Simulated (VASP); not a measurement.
# Al (Pm-3m) in VASP: further runs, part 2 of 2

VASP 6.6.1. Earlier steps stand in the parts before.

## Step 3: Single point, PBE

This run uses another cell than the first one, of 20.14 Å³/atom, 1.053 times its volume.

Contents of INCAR:

```
SYSTEM = Al
PREC = Accurate ; ENCUT = 520
EDIFF = 1E-6 ; ISMEAR = -1
SIGMA = 0.05 ; LREAL = .FALSE.
LASPH = .TRUE. ; NELM = 60
ALGO = Normal ; ISIF = 2
LWAVE = .FALSE. ; LCHARG = .FALSE.
GGA = PE ; NBANDS = 8
```

Contents of KPOINTS:

```
regular mesh
0
G
  15 15 15
  0 0 0
```

Contents of POSCAR:

```
Al
1.0
    2.7208156378      0.0000000000      0.0000000000
    0.0000000000      2.7208156378      0.0000000000
    0.0000000000      0.0000000000      2.7208156378
Al
1
Direct
    0.0000000000      0.0000000000      0.0000000000
```

Potentials or basis: VASP PAW PBE potentials, release 64 (Al).

Run with:

```sh
$ cat potpaw_PBE.64/Al/POTCAR > POTCAR
$ mpirun -np 1 vasp_std > vasp.out
```

OUTCAR:

```text
SYSTEM = Al
   PREC = Accurate
   ENCUT = 520
   EDIFF = 1E-6
   ISMEAR = -1
   LREAL = .FALSE.
   LASPH = .TRUE.
   NELM = 60
   ISIF = 2
   GGA = PE

 ion  position               nearest neighbor table
   1  0.000  0.000  0.000-

  LATTYP: Found a simple cubic cell.
 ALAT       =     2.7208156378

  Lattice vectors:

 A1 = (   2.7208156378,   0.0000000000,   0.0000000000)
 A2 = (   0.0000000000,   2.7208156378,   0.0000000000)
 A3 = (   0.0000000000,   0.0000000000,   2.7208156378)

Analysis of symmetry for initial positions (statically):
=====================================================================
 Subroutine PRICEL returns:
 Original cell was already a primitive cell.

 Routine SETGRP: Setting up the symmetry group for a
 simple cubic supercell.

 Subroutine GETGRP returns: Found 48 space group operations
 (whereof 48 operations were pure point group operations)
 out of a pool of 48 trial point group operations.

The static configuration has the point symmetry O_h .

Analysis of symmetry for dynamics (positions and initial velocities):
=====================================================================
 Subroutine PRICEL returns:
 Original cell was already a primitive cell.

 Routine SETGRP: Setting up the symmetry group for a
 simple cubic supercell.

 Subroutine GETGRP returns: Found 48 space group operations
 (whereof 48 operations were pure point group operations)
 out of a pool of 48 trial point group operations.

The dynamic configuration has the point symmetry O_h .

 Subroutine INISYM returns: Found 48 space group operations
 (whereof 48 operations are pure point group operations),
 and found     1 'primitive' translations

----------------------------------------------------------------------------------------

                                     Primitive cell

  volume of cell :      20.1418

  direct lattice vectors                    reciprocal lattice vectors
     2.720815638  0.000000000  0.000000000     0.367536847  0.000000000  0.000000000
     0.000000000  2.720815638  0.000000000     0.000000000  0.367536847  0.000000000
     0.000000000  0.000000000  2.720815638     0.000000000  0.000000000  0.367536847

  length of vectors
     2.720815638  2.720815638  2.720815638     0.367536847  0.367536847  0.367536847

  position of ions in fractional coordinates (direct lattice)
     0.000000000  0.000000000  0.000000000

  ion indices of the primitive-cell ions
   primitive index   ion index
                 1           1

----------------------------------------------------------------------------------------

 KPOINTS: regular mesh

Automatic generation of k-mesh.
 Grid dimensions read from file:
 generate k-points for:   15   15   15

 Generating k-lattice:

  Cartesian coordinates                     Fractional coordinates (reciprocal lattice)
     0.024502456  0.000000000  0.000000000     0.066666667  0.000000000  0.000000000
     0.000000000  0.024502456  0.000000000     0.000000000  0.066666667  0.000000000
     0.000000000  0.000000000  0.024502456     0.000000000  0.000000000  0.066666667

  Length of vectors
     0.024502456  0.024502456  0.024502456

  Shift w.r.t. Gamma in fractional coordinates (k-lattice)
     0.000000000  0.000000000  0.000000000

 Subroutine IBZKPT returns following result:
 ===========================================

 Found    120 irreducible k-points:

 Following reciprocal coordinates:
            Coordinates               Weight
  0.000000  0.000000  0.000000      1.000000
  0.066667  0.000000  0.000000      6.000000
  0.133333  0.000000  0.000000      6.000000
  0.200000  0.000000  0.000000      6.000000
  0.266667  0.000000  0.000000      6.000000
  0.333333  0.000000  0.000000      6.000000
[... 16 lines left out ...]
  0.266667  0.200000  0.000000     24.000000
  0.333333  0.200000  0.000000     24.000000
 [... further k-points ...]
   k-points           NKPTS =    120   k-points in BZ     NKDIM =    120   number of bands    NBANDS=      8
   number of dos      NEDOS =    301   number of ions     NIONS =      1
   total plane-waves  NPLWV =   8000
   dimension x,y,z NGX =    20 NGY =   20 NGZ =   20
   dimension x,y,z NGXF=    40 NGYF=   40 NGZF=   40
   ions per type =               1
   NGX,Y,Z   is equivalent  to a cutoff of  12.22, 12.22, 12.22 a.u.
   NGXF,Y,Z  is equivalent  to a cutoff of  24.44, 24.44, 24.44 a.u.
 SYSTEM =  Al
   PREC   = accura    normal or accurate (medium, high low for compatibility)
   ISTART =      0    job   : 0-new  1-cont  2-samecut
   ICHARG =      2    charge: 1-file 2-atom 10-const
   ISPIN  =      1    spin polarized calculation?
   LNONCOLLINEAR =      F non collinear calculations
   LSORBIT =      F    spin-orbit coupling
   LASPH  =      T    aspherical Exc in radial PAW
   ENCUT  =  520.0 eV  38.22 Ry    6.18 a.u.   5.06  5.06  5.06*2*pi/ulx,y,z
   NELM   =     60;   NELMIN=  2; NELMDL= -5     # of ELM steps
   EDIFF  = 0.1E-05   stopping-criterion for ELM
   LREAL  =      F    real-space projection
   EDIFFG = 0.1E-04   stopping-criterion for IOM
   NSW    =      0    number of steps for IOM
   IBRION =     -1    ionic relax: 0-MD 1-quasi-New 2-CG
   NFREE  =      0    steps in history (QN), initial steepest desc. (CG)
   ISIF   =      2    stress and relaxation
   ISYM   =      2    0-nonsym 1-usesym 2-fastsym
   POTIM  = 0.5000    time-step for ionic-motion
   TEBEG  =    0.0;   TEEND  =   0.0 temperature during run
   PSTRESS=    0.0 pullay stress
   NELECT =       3.0000    total number of electrons
   NUPDOWN=      -1.0000    fix difference up-down
   EMIN   =  10.00;   EMAX   =-10.00  energy-range for DOS
   EFERMI =   0.00;   METHOD = LEGACY
   ISMEAR =    -1;   SIGMA  =   0.05  broadening in eV -4-tet -1-fermi 0-gaus
   EFERMI_NEDOS =   21; number of points for ismear=-14 and -15
   IALGO  =     38    algorithm
   IMIX   =      4    mixing-type and parameters
     AMIX     =   0.40;   BMIX     =  1.00
     AMIX_MAG =   1.60;   BMIX_MAG =  1.00
  volume/ion in A,a.u.               =      20.14       135.92
  Fermi-wavevector in a.u.,A,eV,Ry     =   0.867793  1.639891 10.246067  0.753065
  Thomas-Fermi vector in A             =   1.986378
   LORBIT       =      0    0 simple, 1 ext, 2 COOP (PROOUT), +10 PAW based schemes
   GGA     = PE    functional components
   LHFCALC =     F    Hartree Fock is set to
   AEXX    =    0.0000 exact exchange contribution
   IVDW    =     0    specifies the selected vdW correction
   LEPSILON=     F    determine dielectric tensor
   LRPA    =     F    only Hartree local field effects (RPA)
 non-spin polarized calculation
  energy-cutoff  :      520.00
  volume of cell :       20.14
 maximum number of plane-waves:       554
   NGX = 11   NGY = 11   NGZ = 11

 number of electron       3.0000000 magnetization

 Free energy of the ion-electron system (eV)
  ---------------------------------------------------
  ext. energy  EPLUGINS =         0.00000000
  ---------------------------------------------------
  free energy    TOTEN  =        -3.37931897 eV

  energy without entropy =       -3.37656651  energy(sigma->0) =       -3.37794274

 E-fermi :   5.6319     XC(G=0):  -9.4260

 val. band max:        5.5574185704   @ k =   0.4000   0.4000   0.0667
 cond. band min:       5.7087052966   @ k =   0.4000   0.2667   0.2667
 fundamental gap:      0.1512867262
 Fermi energy:         5.6318755201

 k-point     1 :       0.0000    0.0000    0.0000
  band No.  band energies     occupation
      1      -3.8939      2.00000
      2      13.6539      0.00000
      3      13.6539      0.00000
      4      14.7921      0.00000
      5      14.7921      0.00000
      6      14.7921      0.00000
      7      21.0484      0.00000
      8      29.6137      0.00000
[... 243 lines left out ...]
 k-point    24 :       0.3333    0.2000    0.0000
  band No.  band energies     occupation
      1      -0.9478      2.00000
      2       5.4291      1.96594
      3      10.4333      0.00000
      4      16.3710      0.00000
      5      17.2671      0.00000
      6      19.5846      0.00000
      7      23.0554      0.00000
      8      24.3601      0.00000

 [... further k-points ...]

------------------------ aborting loop because EDIFF is reached ----------------------------------------

  FORCE on cell =-STRESS in cart. coord.  units (eV):
  Direction    XX          YY          ZZ          XY          YZ          ZX
  --------------------------------------------------------------------------------------
  -------------------------------------------------------------------------------------
  Total        0.0038489      0.0038489      0.0038489     -0.0000000     -0.0000000      0.0000000
  in kB        0.3061647      0.3061647      0.3061647     -0.0000000     -0.0000000      0.0000000
  external PRESSURE =       0.3061647 kB  Pullay stress =       0.0000000 kB

 VOLUME and BASIS-vectors are now :
 -----------------------------------------------------------------------------
  energy-cutoff  :      520.00
  volume of cell :       20.14
      direct lattice vectors                 reciprocal lattice vectors
     2.720815638  0.000000000  0.000000000     0.367536847  0.000000000  0.000000000
     0.000000000  2.720815638  0.000000000     0.000000000  0.367536847  0.000000000
     0.000000000  0.000000000  2.720815638     0.000000000  0.000000000  0.367536847

 POSITION                                       TOTAL-FORCE (eV/Angst)
 -----------------------------------------------------------------------------------
      0.00000      0.00000      0.00000         0.000000      0.000000      0.000000
 -----------------------------------------------------------------------------------
    total drift:                               -0.000000      0.000000      0.000000

  FREE ENERGIE OF THE ION-ELECTRON SYSTEM (eV)
  ---------------------------------------------------
  free  energy   TOTEN  =        -3.3793189692 eV

  energy  without entropy=       -3.3765665070  energy(sigma->0) =       -3.37794274
```

OSZICAR:

```text
N       E                     dE             d eps       ncg     rms          rms(c)
DAV:   1    -0.201948828549E+01   -0.20195E+01   -0.83476E+02  1920   0.202E+02
DAV:   2    -0.337774783328E+01   -0.13583E+01   -0.12993E+01  2608   0.174E+01
DAV:   3    -0.338600609507E+01   -0.82583E-02   -0.82559E-02  2456   0.151E+00
DAV:   4    -0.338604648461E+01   -0.40390E-04   -0.40389E-04  2800   0.935E-02
DAV:   5    -0.338604674783E+01   -0.26322E-06   -0.26359E-06  2440   0.504E-03    0.101E+00
DAV:   6    -0.338204138026E+01    0.40054E-02   -0.20822E-03  2456   0.176E-01    0.589E-01
DAV:   7    -0.337930820606E+01    0.27332E-02   -0.53514E-03  2320   0.276E-01    0.952E-02
DAV:   8    -0.337931922139E+01   -0.11015E-04   -0.42089E-05  2824   0.415E-02    0.733E-03
DAV:   9    -0.337931896921E+01    0.25218E-06   -0.61256E-07  2384   0.327E-03
   1 F= -.33793190E+01 E0= -.33779427E+01  d E =-.275246E-02
```

stdout:

```text
POSCAR found type information on POSCAR Al
 POSCAR found :  1 types and       1 ions
 scaLAPACK will be used
 LDA part: xc-table for (Slater+PW92), standard interpolation
 POSCAR, INCAR and KPOINTS ok, starting setup
 FFT: planning ... GRIDC
 FFT: planning ... GRID_SOFT
 FFT: planning ... GRID
 WAVECAR not read
 entering main loop
```

Run time: 3.9 s. Hardware: 1 thread of Intel Xeon 6975P-C (Granite Rapids), shared host; peak memory 0.12 GiB.

Results:

* Free energy: -3.3793 eV
* Pressure: 0.0 GPa

Levels at points of the mesh, in eV from the Fermi level:
```
           k point  band 1  band 2  band 3  band 4  band 5  band 6
(0.00, 0.00, 0.00)   -9.53    8.02    8.02    9.16    9.16    9.16
```
